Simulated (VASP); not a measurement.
# Al32N31 (a cell with a defect) in VASP: single point with PBEsol

Aim: the single point of Al32N31 (a cell with a defect) with PBEsol.

Everything below comes from runs of VASP 6.6.1. Logs are shortened: lines on timing, memory, paths and dates and some standing lists are left out, and cuts for length are marked.

**1. The cell of the first run**

The cell holds a defect, 63 atoms: a = 8.755 Å, b = 8.755 Å, c = 8.755 Å, α = 90.00°, β = 90.00°, γ = 90.00°.

**2. Single point, PBEsol, collinear spin**

Input file INCAR:

```
ALGO = Normal ; EDIFF = 1E-6
ENCUT = 520 ; GGA = PS
ISIF = 2 ; ISMEAR = -1
ISPIN = 2 ; ISYM = 0
LASPH = T ; LCHARG = F
LORBIT = 11 ; LREAL = Auto
LWAVE = F ; MAGMOM = 0 0 0 0 0 0 0 0.25 0 0 0 0 0 0 0 0.25 0 0 0 0 0 0 0 0.25 0 0 0 0 0 0 0 0.25 0 0 0 0 0 0 0 0 0 0 0 0 0 0 0 0 0 0 0 0 0 0 0 0 0 0 0 0 0 0 0
NBANDS = 166 ; NELECT = 249.0
NELM = 150 ; PREC = Accurate
SIGMA = 0.05
```

Input file KPOINTS:

```
Automatic mesh
0
Gamma
  1 1 1
  0.25 0.25 0.25
```

Input file POSCAR:

```
Al32N31
1.0
    8.7554440000      0.0000000000      0.0000000000
    0.0000000000      8.7554440000      0.0000000000
    0.0000000000      0.0000000000      8.7554440000
Al N
32 31
Direct
    0.0000000000      0.0002060000      0.0009650000
    0.0013830000      0.0015880000      0.4995850000
    0.0013760000      0.4988290000      0.0023610000
    0.0012070000      0.4998880000      0.5006600000
    0.4986280000      0.0016090000      0.0023530000
    0.4996800000      0.0014430000      0.5006300000
    0.4997000000      0.4998870000      0.0022020000
    0.4851480000      0.4853750000      0.4861440000
    0.2493950000      0.2495930000      0.0009370000
    0.2478530000      0.2480550000      0.4994570000
    0.2479940000      0.7510600000      0.0023650000
    0.2481400000      0.7498390000      0.5006830000
    0.7508680000      0.2482030000      0.0023790000
    0.7496150000      0.2483390000      0.5006660000
    0.7496880000      0.7498700000      0.0022420000
    0.7637580000      0.7639730000      0.4866700000
    0.2493830000      0.0001610000      0.2503340000
    0.2479910000      0.0016190000      0.7518280000
    0.2478360000      0.4987040000      0.2488010000
    0.2481400000      0.4999080000      0.7505970000
    0.7508570000      0.0015880000      0.2489800000
    0.7496880000      0.0014790000      0.7506480000
    0.7496220000      0.4999150000      0.2491070000
    0.7637880000      0.4859060000      0.7647040000
    0.9999430000      0.2495650000      0.2503410000
    0.0013770000      0.2481710000      0.7518280000
    0.0013970000      0.7510620000      0.2489750000
    0.0012860000      0.7498650000      0.7506420000
    0.4985190000      0.2480540000      0.2488340000
    0.4997070000      0.2483540000      0.7506070000
    0.4996890000      0.7498500000      0.2491120000
    0.4856970000      0.7640040000      0.7647610000
    0.1248710000      0.1250850000      0.1258600000
    0.1248460000      0.1250580000      0.6257350000
    0.1248650000      0.6249730000      0.1258120000
    0.1248500000      0.6250570000      0.6258320000
    0.6247720000      0.1250520000      0.1258310000
    0.6248600000      0.1250330000      0.6258310000
    0.6248550000      0.6250650000      0.1257990000
    0.3750000000      0.3752310000      0.1258460000
    0.3748840000      0.3750730000      0.6267340000
    0.3750690000      0.8749160000      0.1258100000
    0.3748340000      0.8750690000      0.6247190000
    0.8746990000      0.3752730000      0.1258080000
    0.8748390000      0.3750390000      0.6247090000
    0.8747000000      0.8749100000      0.1258710000
    0.8748840000      0.8750840000      0.6269350000
    0.3750230000      0.1250870000      0.3759940000
    0.3750770000      0.1250470000      0.8756690000
    0.3748820000      0.6259800000      0.3758260000
    0.3748320000      0.6239610000      0.8758150000
    0.8746970000      0.1250280000      0.3760310000
    0.8747220000      0.1251080000      0.8756710000
    0.8748620000      0.6239430000      0.3757950000
    0.8748810000      0.6261800000      0.8758470000
    0.1248910000      0.3752300000      0.3760020000
    0.1248580000      0.3752890000      0.8756880000
    0.1248500000      0.8749310000      0.3760500000
    0.1249320000      0.8749220000      0.8756830000
    0.6257620000      0.3750650000      0.3758350000
    0.6237370000      0.3750380000      0.8758320000
    0.6237380000      0.8750230000      0.3757980000
    0.6259800000      0.8750980000      0.8758400000
```

Potentials or basis: VASP PAW PBE potentials, release 64 (Al, N).

Started as:

```console
$ cat potpaw_PBE.64/Al/POTCAR potpaw_PBE.64/N/POTCAR > POTCAR
$ mpirun -np 1 vasp_std > vasp.out
```

OUTCAR:

```text
EDIFF = 1E-6
   ENCUT = 520
   GGA = PS
   ISIF = 2
   ISMEAR = -1
   ISPIN = 2
   ISYM = 0
   LASPH = T
   LORBIT = 11
   LREAL = Auto
   NELECT = 249.0
   NELM = 150
   PREC = Accurate

 ion  position               nearest neighbor table
   1  0.000  0.000  0.001-  33 1.89  53 1.90  59 1.90  46 1.90  26 3.08  18 3.08  13 3.08  11 3.08
                            27 3.08  21 3.08  25 3.09  17 3.09   9 3.09  22 3.10  15 3.10  28 3.10
   2  0.001  0.002  0.500-  34 1.89  58 1.89  52 1.89  47 1.92  16 2.94  10 3.05  25 3.08  17 3.08
                            12 3.09  14 3.09  26 3.09  18 3.09  21 3.10  27 3.10  22 3.11  28 3.11
   3  0.001  0.499  0.002-  35 1.89  44 1.89  57 1.89  55 1.92  24 2.94  19 3.05  25 3.08   9 3.08
                            23 3.09  20 3.09  27 3.09  11 3.09  13 3.10  26 3.10  15 3.11  28 3.11
   4  0.001  0.500  0.501-  56 1.89  36 1.89  54 1.90  45 1.90  20 3.08  12 3.08  10 3.09  19 3.09
                            28 3.10  25 3.10  24 3.11  16 3.11  27 3.11  26 3.11  23 3.11  14 3.11
   5  0.499  0.002  0.002-  37 1.89  49 1.89  42 1.89  63 1.92  32 2.94  29 3.05   9 3.08  17 3.08
                            30 3.09  31 3.09  13 3.09  21 3.09  18 3.10  11 3.10  22 3.11  15 3.11
   6  0.500  0.001  0.501-  48 1.89  38 1.89  43 1.90  62 1.90  14 3.08  30 3.08  29 3.09  10 3.09
                            22 3.10  17 3.10  16 3.11  32 3.11  21 3.11  18 3.11  31 3.11  12 3.11
   7  0.500  0.500  0.002-  40 1.89  39 1.89  61 1.90  51 1.90  23 3.08  31 3.08  19 3.09  29 3.09
                            15 3.10   9 3.10  32 3.11  24 3.11  13 3.11  11 3.11  30 3.11  20 3.12
   8  0.485  0.485  0.486-  41 1.84  50 1.84  60 1.84  10 2.94  29 2.94  19 2.94  20 3.11  12 3.11
                            30 3.11  14 3.11  31 3.11  23 3.11
   9  0.249  0.250  0.001-  33 1.89  57 1.90  49 1.90  40 1.90  19 3.08  29 3.08  18 3.08  26 3.08
[... 76 lines left out ...]
  62  0.624  0.875  0.376-  16 1.84   6 1.90  31 1.90  21 1.92
  63  0.626  0.875  0.876-  32 1.84  22 1.90  15 1.90   5 1.92

IMPORTANT INFORMATION: All symmetrisations will be switched off!
NOSYMM: (Re-)initialisation of all symmetry stuff for point group C_1.

----------------------------------------------------------------------------------------

                                     Primitive cell

  volume of cell :     671.1731

  direct lattice vectors                    reciprocal lattice vectors
     8.755444000  0.000000000  0.000000000     0.114214653  0.000000000  0.000000000
     0.000000000  8.755444000  0.000000000     0.000000000  0.114214653  0.000000000
     0.000000000  0.000000000  8.755444000     0.000000000  0.000000000  0.114214653

  length of vectors
     8.755444000  8.755444000  8.755444000     0.114214653  0.114214653  0.114214653

  position of ions in fractional coordinates (direct lattice)
     0.000000000  0.000206000  0.000965000
     0.001383000  0.001588000  0.499585000
     0.001376000  0.498829000  0.002361000
     0.001207000  0.499888000  0.500660000
     0.498628000  0.001609000  0.002353000
     0.499680000  0.001443000  0.500630000
[... 55 lines left out ...]
     0.623738000  0.875023000  0.375798000
     0.625980000  0.875098000  0.875840000

  ion indices of the primitive-cell ions
   primitive index   ion index
                 1           1
                 2           2
                 3           3
                 4           4
                 5           5
                 6           6
[... 55 lines left out ...]
                62          62
                63          63

----------------------------------------------------------------------------------------

 KPOINTS: Automatic mesh

Automatic generation of k-mesh.
 Grid dimensions read from file:
 generate k-points for:    1    1    1

 Generating k-lattice:

  Cartesian coordinates                     Fractional coordinates (reciprocal lattice)
     0.114214653  0.000000000  0.000000000     1.000000000  0.000000000  0.000000000
     0.000000000  0.114214653  0.000000000     0.000000000  1.000000000  0.000000000
     0.000000000  0.000000000  0.114214653     0.000000000  0.000000000  1.000000000

  Length of vectors
     0.114214653  0.114214653  0.114214653

  Shift w.r.t. Gamma in fractional coordinates (k-lattice)
[... 31 lines left out ...]
   EDIFF  = 0.1E-05   stopping-criterion for ELM
   LREAL  =      T    real-space projection
   EDIFFG = 0.1E-04   stopping-criterion for IOM
   NSW    =      0    number of steps for IOM
   IBRION =     -1    ionic relax: 0-MD 1-quasi-New 2-CG
   NFREE  =      0    steps in history (QN), initial steepest desc. (CG)
   ISIF   =      2    stress and relaxation
   ISYM   =      0    0-nonsym 1-usesym 2-fastsym
   POTIM  = 0.5000    time-step for ionic-motion
   TEBEG  =    0.0;   TEEND  =   0.0 temperature during run
   PSTRESS=    0.0 pullay stress
   NELECT =     249.0000    total number of electrons
   NUPDOWN=      -1.0000    fix difference up-down
   EMIN   =  10.00;   EMAX   =-10.00  energy-range for DOS
   EFERMI =   0.00;   METHOD = LEGACY
   ISMEAR =    -1;   SIGMA  =   0.05  broadening in eV -4-tet -1-fermi 0-gaus
   EFERMI_NEDOS =   21; number of points for ismear=-14 and -15
   IALGO  =     38    algorithm
   IMIX   =      4    mixing-type and parameters
     AMIX     =   0.40;   BMIX     =  1.00
     AMIX_MAG =   1.60;   BMIX_MAG =  1.00
  volume/ion in A,a.u.               =      10.65        71.89
  Fermi-wavevector in a.u.,A,eV,Ry     =   1.176332  2.222944 18.827145  1.383756
  Thomas-Fermi vector in A             =   2.312697
   LORBIT       =     11    0 simple, 1 ext, 2 COOP (PROOUT), +10 PAW based schemes
   GGA     = PS    functional components
   LHFCALC =     F    Hartree Fock is set to
   AEXX    =    0.0000 exact exchange contribution
   IVDW    =     0    specifies the selected vdW correction
   LEPSILON=     F    determine dielectric tensor
   LRPA    =     F    only Hartree local field effects (RPA)
 spin polarized calculation
  energy-cutoff  :      520.00
  volume of cell :      671.17
 maximum number of plane-waves:     18052
 NGX is ok and might be reduce to    70

 number of electron     248.9999937 magnetization       0.9995236

 Free energy of the ion-electron system (eV)
  ---------------------------------------------------
  ext. energy  EPLUGINS =         0.00000000
  ---------------------------------------------------
  free energy    TOTEN  =      -501.08632504 eV

  energy without entropy =     -501.08609894  energy(sigma->0) =     -501.08621199

 E-fermi :   6.8012     XC(G=0): -10.9873

 val. band max:        6.3855530143   @ k =   0.2500   0.2500   0.2500
 cond. band min:       7.2173087900   @ k =  -0.2500   0.2500   0.2500
 fundamental gap:      0.8317557757
 Fermi energy:         6.8011937946

 spin component 1

 k-point     1 :       0.2500    0.2500    0.2500
  band No.  band energies     occupation
      1      -8.9326      1.00000
      2      -8.4166      1.00000
      3      -8.4165      1.00000
      4      -8.3105      1.00000
      5      -7.9365      1.00000
      6      -7.9363      1.00000
[... 545 lines left out ...]
    135      11.2466      0.00000
    136      11.4753      0.00000
 Fermi energy:         6.8011937946

 spin component 2

 k-point     1 :       0.2500    0.2500    0.2500
  band No.  band energies     occupation
      1      -8.9186      1.00000
      2      -8.4022      1.00000
      3      -8.4020      1.00000
      4      -8.2939      1.00000
      5      -7.9210      1.00000
      6      -7.9208      1.00000
[... 545 lines left out ...]
    135      11.2714      0.00000
    136      11.4821      0.00000
 [bands above 136 left out]

------------------------ aborting loop because EDIFF is reached ----------------------------------------

  FORCE on cell =-STRESS in cart. coord.  units (eV):
  Direction    XX          YY          ZZ          XY          YZ          ZX
  --------------------------------------------------------------------------------------
  -------------------------------------------------------------------------------------
  Total      -15.7050955    -15.7058514    -15.7013000     -0.4403561     -0.4402478     -0.4377987
  in kB      -37.4901036    -37.4919080    -37.4810432     -1.0511872     -1.0509286     -1.0450824
  external PRESSURE =     -37.4876849 kB  Pullay stress =       0.0000000 kB

 VOLUME and BASIS-vectors are now :
 -----------------------------------------------------------------------------
  energy-cutoff  :      520.00
  volume of cell :      671.17
      direct lattice vectors                 reciprocal lattice vectors
     8.755444000  0.000000000  0.000000000     0.114214653  0.000000000  0.000000000
     0.000000000  8.755444000  0.000000000     0.000000000  0.114214653  0.000000000
     0.000000000  0.000000000  8.755444000     0.000000000  0.000000000  0.114214653

 POSITION                                       TOTAL-FORCE (eV/Angst)
 -----------------------------------------------------------------------------------
      0.00000      0.00180      0.00845         0.025209      0.022221      0.025210
      0.01211      0.01390      4.37409         0.018598      0.017759      0.007161
      0.01205      4.36747      0.02067         0.021691      0.004120      0.018413
      0.01057      4.37674      4.38350         0.022582      0.026081      0.026314
      4.36571      0.01409      0.02060         0.004510      0.018482      0.020975
      4.37492      0.01263      4.38324         0.027550      0.014236      0.031176
[... 55 lines left out ...]
      5.46110      7.66121      3.29028        -0.016958     -0.012787     -0.020414
      5.48073      7.66187      7.66837        -0.023340     -0.021967     -0.018406
 -----------------------------------------------------------------------------------
    total drift:                               -0.000000     -0.001446      0.005697

  FREE ENERGIE OF THE ION-ELECTRON SYSTEM (eV)
  ---------------------------------------------------
  free  energy   TOTEN  =      -501.0863250406 eV

  energy  without entropy=     -501.0860989443  energy(sigma->0) =     -501.08621199

 total charge

# of ion       s       p       d       tot
------------------------------------------
    1        0.366   0.439   0.000   0.806
    2        0.367   0.440   0.000   0.807
    3        0.367   0.440   0.000   0.807
    4        0.367   0.441   0.000   0.807
    5        0.367   0.440   0.000   0.807
    6        0.367   0.441   0.000   0.807
[... 55 lines left out ...]
   62        1.221   2.609   0.000   3.830
   63        1.221   2.609   0.000   3.830
--------------------------------------------------
tot         49.609  95.087   0.000 144.696

 magnetization (x)

# of ion       s       p       d       tot
------------------------------------------
    1        0.000   0.000   0.000   0.000
    2        0.000   0.001   0.000   0.001
    3        0.000   0.001   0.000   0.001
    4       -0.000  -0.000   0.000  -0.000
    5        0.000   0.001   0.000   0.001
    6       -0.000  -0.000   0.000  -0.000
[... 55 lines left out ...]
   62        0.001   0.015   0.000   0.016
   63        0.001   0.016   0.000   0.016
--------------------------------------------------
tot          0.027   0.298   0.000   0.325
```

Run time: 25 min. Hardware: 1 thread of Oxide Virtual Turin-like, shared host; peak memory 1.2 GiB.

Results:

| Quantity | Value |
| --- | --- |
| Free energy | -501.0863 eV |
| Largest force | 0.067 eV/Å |
| Net moment | 1.00 μB per cell |
| Site moments | Al +0.00, -0.00, +0.02 (each value once); N +0.00, +0.01, -0.00, +0.02 (each value once) μB |
| Valence electrons inside the program's atomic spheres | Al 0.81, 0.82 (each value once); N 3.83, 3.84 (each value once) |

Forces on the atoms (eV/Å):
```
Al   0.025  0.022  0.025
Al   0.019  0.018  0.007
Al   0.022  0.004  0.018
Al   0.023  0.026  0.026
Al   0.005  0.018  0.021
Al   0.028  0.014  0.031
Al   0.023  0.028  0.017
Al   0.025  0.020  0.016
Al   0.020  0.021  0.026
Al   0.034  0.036  0.011
Al   0.030  0.021  0.020
Al   0.026  0.014  0.022
Al   0.017  0.028  0.019
Al   0.014  0.024  0.022
Al   0.017  0.022  0.018
Al   0.026  0.021  0.018
Al   0.024  0.026  0.022
Al   0.030  0.019  0.019
Al   0.036  0.009  0.036
Al   0.026  0.021  0.017
Al   0.020  0.021  0.023
Al   0.019  0.018  0.019
Al   0.014  0.022  0.027
Al   0.019  0.016  0.027
Al   0.028  0.027  0.023
Al   0.025  0.034  0.021
Al   0.024  0.023  0.025
Al   0.020  0.025  0.021
Al   0.003  0.036  0.031
Al   0.023  0.024  0.015
Al   0.025  0.011  0.026
Al   0.014  0.023  0.019
N   -0.024 -0.026 -0.028
N   -0.026 -0.025  0.004
N   -0.030  0.006 -0.024
N   -0.025 -0.024 -0.025
N    0.006 -0.025 -0.025
N   -0.024 -0.021 -0.025
N   -0.024 -0.023 -0.020
N   -0.019 -0.026 -0.015
N   -0.046 -0.044  0.019
N   -0.027 -0.026 -0.031
N   -0.021 -0.018 -0.018
N   -0.025 -0.027 -0.028
N   -0.016 -0.024 -0.019
N   -0.020 -0.023 -0.018
N   -0.021 -0.023 -0.024
N   -0.025 -0.018 -0.028
N   -0.029 -0.028 -0.025
N   -0.047  0.017 -0.042
N   -0.019 -0.019 -0.017
N   -0.027 -0.028 -0.026
N   -0.025 -0.019 -0.020
N   -0.021 -0.015 -0.020
N   -0.021 -0.027 -0.023
N   -0.022 -0.026 -0.027
N   -0.035 -0.032 -0.029
N   -0.031 -0.030 -0.030
N   -0.024 -0.023 -0.024
N    0.018 -0.041 -0.043
N   -0.011 -0.020 -0.021
N   -0.017 -0.013 -0.020
N   -0.023 -0.022 -0.018
```

Caveat: the cell carries a net charge on a neutralising background, which shifts energy and pressure; the cell is charged against a uniform background, so pressure and absolute levels hang on convention; the PAW data sets were made with another functional, which shifts forces and pressure a little.
